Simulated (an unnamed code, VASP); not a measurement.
## One calculation of CdS, two programs

```xyz
2
Lattice="0.0000 3.3593 2.1836 3.3593 0.0000 2.1836 3.3593 3.3593 0.0000" Properties=species:S:1:pos:R:3 pbc="T T T"
Cd    0.0000    0.0000    0.0000
S     5.0390    5.0390    3.2754
```

Alike in both runs: task single point; functional r2SCAN; k mesh 10 × 10 × 10; occupations gaussian, width 0.05 eV; no spin polarisation.

```csv
,VASP,unnamed code
version,VASP 6.6.1,unnamed code
potentials or method,"VASP PAW PBE potentials, release 64 (Cd, S)","scalar-relativistic, plane waves, PAW"
plane-wave cutoff (eV),520,500
valence electrons in the cell,18,26
```

```tsv
	VASP	unnamed code	unnamed code less VASP
gap on the k mesh at the Fermi level (eV)	0.90	0.90	+0.003
least direct gap on the mesh (eV)	0.90	0.90	+0.003
pressure (GPa)	-2.9	-3.1	-0.29
traceless stress, the component that is largest in VASP (GPa)	3.46	3.56	+0.097
```

VASP's potentials were made for PBE, not for r2SCAN. VASP's potentials hold 18 valence electrons a cell and the unnamed code's 26, so a difference there can come from the potentials and not from the codes.

Run times:

|  | VASP | unnamed code |
| --- | --- | --- |
| wall time | not given | 19 s |
| run on | 1 core | 1 thread |
| processor | Intel Xeon 8259CL | Arm Neoverse V1 |
| launch command | `mpirun -np 1 vasp_std > vasp.out` | `dft run input.yaml --threads 1 --pin off --max-ram 2560MiB --backend cpu --events-out ev --progress --plain --runs-dir out` |

Each run was timed once on a host shared with other jobs, which can slow it. A run may also have computed things that aren't shown. The unnamed code was a development build. These times show the scale of the cost.
